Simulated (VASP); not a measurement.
Here is a VASP 6.6.1 calculation.

Contents of POSCAR:

```
C
1.0
    2.0490699441     -1.1830613646     -0.0113500663
    2.0490699441      1.1830613646     -0.0113500663
   -1.3501336932      0.0000000000      2.8393357583
C
2
Direct
    0.8335480462      0.8335480462      0.0006455789
    0.1664519538      0.1664519538      0.9993544211
```

Contents of INCAR.step1:

```
PREC = Accurate
ENCUT = 600
ISMEAR = 0
SIGMA = 0.02
LREAL = F
LASPH = T
NELM = 100
GGA = PE
ALGO = Normal
EDIFF = 1E-4
LWAVE = T
LCHARG = F
```

Contents of INCAR.step2:

```
PREC = Accurate
ENCUT = 600
EDIFF = 1E-6
ISMEAR = 0
SIGMA = 0.02
LREAL = F
LASPH = T
NELM = 100
ALGO = Normal
ISIF = 3
LWAVE = F
LCHARG = F
METAGGA = R2SCAN
LMIXTAU = T
IBRION = 2
NSW = 70
EDIFFG = -0.008
PSTRESS = 300.0
ISTART = 1
```

File KPOINTS:

```
Automatic mesh
0
Gamma
  18 18 18
```

Potentials or basis: VASP PAW PBE potentials, release 64 (C).

The run is started by

```sh
$ cat potpaw_PBE.64/C/POTCAR > POTCAR
$ cp INCAR.step1 INCAR
$ mpirun -np 1 vasp_std > vasp.out
$ cp INCAR.step2 INCAR
$ mpirun -np 1 vasp_std > vasp.out
```

Task: Estimate the space group after relaxing (to 0.1 Å).

Result: R-3m (No. 166).

Task: Estimate the relaxed volume.

Result: 6.81 Å³/atom.

Task: Predict the relaxed cell.

Result: a = 2.411 Å, b = 2.411 Å, c = 3.043 Å, α = 113.34°, β = 113.34°, γ = 60.00°.

Final structure:
```
C
1.0
     2.08825   -1.20568   -0.01159
     2.08825    1.20568   -0.01159
    -1.37698    0.00000    2.71369
C
2
Direct
  0.83398 0.83398 0.00193
  0.16602 0.16602 0.99807
```

Caveat: the cell is relaxed towards a set pressure, so the run minimises the enthalpy, not the energy; the PAW data sets were made with another functional, which shifts forces and pressure a little.

Time and hardware: the r2SCAN cell relaxation behind this (2 atoms in its input) took 3.1 h on one MPI rank of virtual AMD Turin. The host was shared with other jobs, which can slow a run.
